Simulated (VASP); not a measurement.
Set up this calculation in VASP 6.6.1, as the native input.

* Task: single point
* Functional: PBE
* Potentials or basis: VASP PAW PBE potentials, release 64 (Mg, Zr_sv, O)
* Cutoff: 600 eV
* k mesh: 3 × 3 × 3
* Occupations: gaussian, width 0.15 eV
* Spin: no spin polarisation
* Dipole correction: no
* Further INCAR settings: ALGO = Normal; EDIFF = 1e-06; NBANDS = 31

The structure of MgZr2O3 lies in POSCAR:

```
MgZr2O3
1.0
    2.8229329771      1.6298211143      2.9755173740
   -2.8229329771      1.6298211143      2.9755173740
    0.0000000000     -3.2596422285      2.9755173740
Mg Zr O
1 2 3
Direct
    0.0000000000      0.0000000000      0.0000000000
    0.6785508468      0.6785508468      0.6785508468
    0.3214491532      0.3214491532      0.3214491532
    0.0000000000      0.5000000000      0.0000000000
    0.5000000000      0.0000000000      0.0000000000
    0.0000000000      0.0000000000      0.5000000000
```

The cell was generated, and may not be a known phase.

These files were run (other wordings do the same):

INCAR

```
  ALGO = Normal
  EDIFF = 1E-6
  ENCUT = 600
  GGA = PE
  GGA_COMPAT = False
  ISIF = 2
  ISMEAR = 0
  LASPH = True
  LCHARG = False
  LREAL = False
  LWAVE = False
  NBANDS = 31
  NELM = 120
  PREC = Accurate
  SIGMA = 0.15
```

KPOINTS

```
k-points
0
Gamma
  3 3 3
```

Potentials or basis: VASP PAW PBE potentials, release 64 (Mg, Zr_sv, O).

Run with:

```sh
$ cat potpaw_PBE.64/Mg/POTCAR potpaw_PBE.64/Zr_sv/POTCAR potpaw_PBE.64/O/POTCAR > POTCAR
$ mpirun -np 1 vasp_std > vasp.out
```

Results of the run:

* Pressure: 0.0 GPa
* Largest force: 0.004 eV/Å
* Band gap on the k mesh: zero (bands 22 and 23 overlap by 0.65 eV)

Caveat: the k points lie up to 0.49 Å⁻¹ apart, too coarse for converged energies and pressures of a metal.

Wall time 22 s on 1 thread of Intel(R) Xeon(R) Processor (Emerald Rapids) (shared host), peak memory 0.21 GiB.
